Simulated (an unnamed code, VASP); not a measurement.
**CsPbBr3 in VASP and in the unnamed code**

Contents of POSCAR:

```
CsPbBr3
1.0
    5.9429132838      0.0000000000      0.0000000000
    0.0000000000      6.0350284397      0.0000000000
    0.0000000000      0.0000000000      5.9429132838
Cs Pb Br
1 1 3
Direct
    0.0000000000      0.0000000000      0.0000000000
    0.5000000000      0.5000000000      0.5000000000
    0.0000000000      0.5000000000      0.5000000000
    0.5000000000      0.0000000000      0.5000000000
    0.5000000000      0.5000000000      0.0000000000
```

File INCAR.step1:

```
  ALGO = Normal
  EDIFF = 1E-4
  ENCUT = 520
  GGA = PE
  ISMEAR = 0
  LASPH = True
  LCHARG = False
  LREAL = False
  LWAVE = True
  NBANDS = 30
  NELM = 60
  PREC = Accurate
  SIGMA = 0.01
```

INCAR.step2

```
  ALGO = Normal
  EDIFF = 1E-7
  ENCUT = 520
  ISIF = 2
  ISMEAR = 0
  ISTART = 1
  LASPH = True
  LCHARG = False
  LMIXTAU = True
  LREAL = False
  LWAVE = False
  METAGGA = R2SCAN
  NBANDS = 30
  NELM = 60
  PREC = Accurate
  SIGMA = 0.01
```

Contents of KPOINTS:

```
k-points
0
Gamma
  4 4 4
```

Input for the unnamed code:

```yaml
crystal:
  lattice:
    - [5.9429132838, 0.0, 0.0]
    - [0.0, 6.0350284397, 0.0]
    - [0.0, 0.0, 5.9429132838]
  atoms:
    - { symbol: Cs, position: [0.0, 0.0, 0.0] }
    - { symbol: Pb, position: [0.5, 0.5, 0.5] }
    - { symbol: Br, position: [0.0, 0.5, 0.5] }
    - { symbol: Br, position: [0.5, 0.0, 0.5] }
    - { symbol: Br, position: [0.5, 0.5, 0.0] }
kpoints:
  mp_grid: { grid: [4, 4, 4] }
  band_path:
    path: [[0.0, 0.0, 0.0], [0.0, 0.5, 0.0], [0.5, 0.5, 0.0], [0.5, 0.5, 0.5]]
    npoints: 1
hamiltonian:
  xc: r2scan
scf:
  occupations: { method: fixed }
  n_extra_bands: 5
output:
  forces: true
  stress: true
  eigenvalues: true
  write_density: true
  write_potential: true
  elf: true
  volumetric_format: npy
```

Change from the starting cell: uniaxial_y strain +1.6%.

Alike in both runs: task single point; functional r2SCAN; k mesh 4 × 4 × 4; no spin polarisation.

```csv
,VASP,unnamed code
version,VASP 6.6.1,unnamed code
potentials or method,"VASP PAW PBE potentials, release 64 (Cs_sv, Pb_d, Br)","plane waves, PAW"
plane-wave cutoff (eV),520,500
occupations,"gaussian, width 0.01 eV",fixed
valence electrons in the cell,44,44
```

VASP gave:

```
gap on the k mesh at the Fermi level (eV)                     : 2.04
pressure (GPa)                                                : -0.3
traceless stress, the component that is largest in VASP (GPa) : -0.41
```

Task: What did the unnamed code give for the same quantities?

Result: gap on the k mesh at the Fermi level (eV): 2.03; pressure (GPa): -0.3; traceless stress, the component that is largest in VASP (GPa): -0.41.

VASP's potentials were made for PBE, not for r2SCAN.

Spin-orbit coupling is off throughout.

Cost of the runs:

- unnamed code: 6.5 s of wall time on 4 threads of an Arm Neoverse V1, started by `dft run input.yaml --threads 4 --pin off --max-ram 4608MiB --backend cpu --events-out ev --progress --plain --runs-dir out`.

Each run was timed once on a shared host, so it is rough. A run may also have computed things that aren't shown. The unnamed code was a development build. These times show the scale of the cost.
